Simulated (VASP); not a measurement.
Wanted: the native input for a VASP 6.6.1 run.

```
Task                   : single point
Functional             : r2SCAN
Potentials or basis    : VASP PAW PBE potentials, release 64 (Si, O)
Cutoff                 : 520 eV
k mesh                 : 4 × 4 × 4
Occupations            : fermi-dirac, width 0.02 eV
Spin                   : no spin polarisation
Dipole correction      : no
Further INCAR settings : LREAL = Auto; ALGO = Normal; EDIFF = 1e-06; NBANDS = 53
```

SiO2:

```
Si O
1.0
     6.91081    0.00000    0.00000
     0.00000    6.91081    0.00000
     0.00000    0.00000    6.42019
Si O
5 10
Direct
  0.26941 0.00000 0.11932
  0.00000 0.73059 0.88068
  0.00000 0.26941 0.88068
  0.73059 0.00000 0.11932
  0.00000 0.00000 0.50000
  0.19175 0.00000 0.35645
  0.00000 0.80825 0.64355
  0.00000 0.19175 0.64355
  0.80825 0.00000 0.35645
  0.19126 0.19126 0.00000
  0.19126 0.80874 0.00000
  0.80874 0.19126 0.00000
  0.80874 0.80874 0.00000
  0.50000 0.00000 0.12056
  0.00000 0.50000 0.87944
```

The input as run:

POSCAR

```
SiO2
1.0
    6.9108089228      0.0000000000      0.0000000000
    0.0000000000      6.9108089228      0.0000000000
    0.0000000000      0.0000000000      6.4201939223
Si O
5 10
Direct
    0.2694118517      0.0000000000      0.1193228791
    0.0000000000      0.7305881483      0.8806771209
    0.0000000000      0.2694118517      0.8806771209
    0.7305881483      0.0000000000      0.1193228791
    0.0000000000      0.0000000000      0.5000000000
    0.1917469097      0.0000000000      0.3564495933
    0.0000000000      0.8082530903      0.6435504067
    0.0000000000      0.1917469097      0.6435504067
    0.8082530903      0.0000000000      0.3564495933
    0.1912551029      0.1912551029      0.0000000000
    0.1912551029      0.8087448971      0.0000000000
    0.8087448971      0.1912551029      0.0000000000
    0.8087448971      0.8087448971      0.0000000000
    0.5000000000      0.0000000000      0.1205602942
    0.0000000000      0.5000000000      0.8794397058
```

INCAR.step1

```
SYSTEM = SiO2
PREC     = Accurate       ! precision mode
ENCUT    = 520            ! plane-wave cutoff, eV
ISMEAR   = -1             ! smearing method
SIGMA    = 0.02           ! smearing width, eV
LREAL    = Auto         
LASPH    = .TRUE.         ! aspherical terms in the spheres
NELM     = 100            ! most SCF steps
NBANDS   = 53             ! bands
GGA      = PE             ! functional
ALGO     = Normal         ! electronic algorithm
EDIFF    = 1E-4           ! SCF threshold, eV
LWAVE    = .TRUE.         ! write WAVECAR
LCHARG   = .FALSE.        ! write CHGCAR
```

INCAR.step2

```
SYSTEM = SiO2
PREC     = Accurate       ! precision mode
ENCUT    = 520            ! plane-wave cutoff, eV
EDIFF    = 1E-6           ! SCF threshold, eV
ISMEAR   = -1             ! smearing method
SIGMA    = 0.02           ! smearing width, eV
LREAL    = Auto         
LASPH    = .TRUE.         ! aspherical terms in the spheres
NELM     = 100            ! most SCF steps
ALGO     = Normal         ! electronic algorithm
ISIF     = 2              ! what is computed and relaxed
LWAVE    = .FALSE.        ! write WAVECAR
LCHARG   = .FALSE.        ! write CHGCAR
METAGGA  = R2SCAN         ! meta-GGA
LMIXTAU  = .TRUE.       
NBANDS   = 53             ! bands
ISTART   = 1
```

KPOINTS

```
Automatic mesh
0
G
  4 4 4
  0 0 0
```

Potentials or basis: VASP PAW PBE potentials, release 64 (Si, O).

Run with:

```bash
$ cat potpaw_PBE.64/Si/POTCAR potpaw_PBE.64/O/POTCAR > POTCAR
$ cp INCAR.step1 INCAR
$ mpirun -np 1 vasp_std > vasp.out
$ cp INCAR.step2 INCAR
$ mpirun -np 1 vasp_std > vasp.out
```

Results of the run:

```json
{
  "Pressure": "0.1 GPa",
  "Largest force": "0.096 eV/Å",
  "Band gap on the k mesh": "6.41 eV (least direct gap 6.46 eV)"
}
```

Caveat: the PAW data sets were made with another functional, which shifts forces and pressure a little.

It took 49 min on 1 thread of Intel Xeon 8259CL (shared host), peak memory 0.49 GiB.
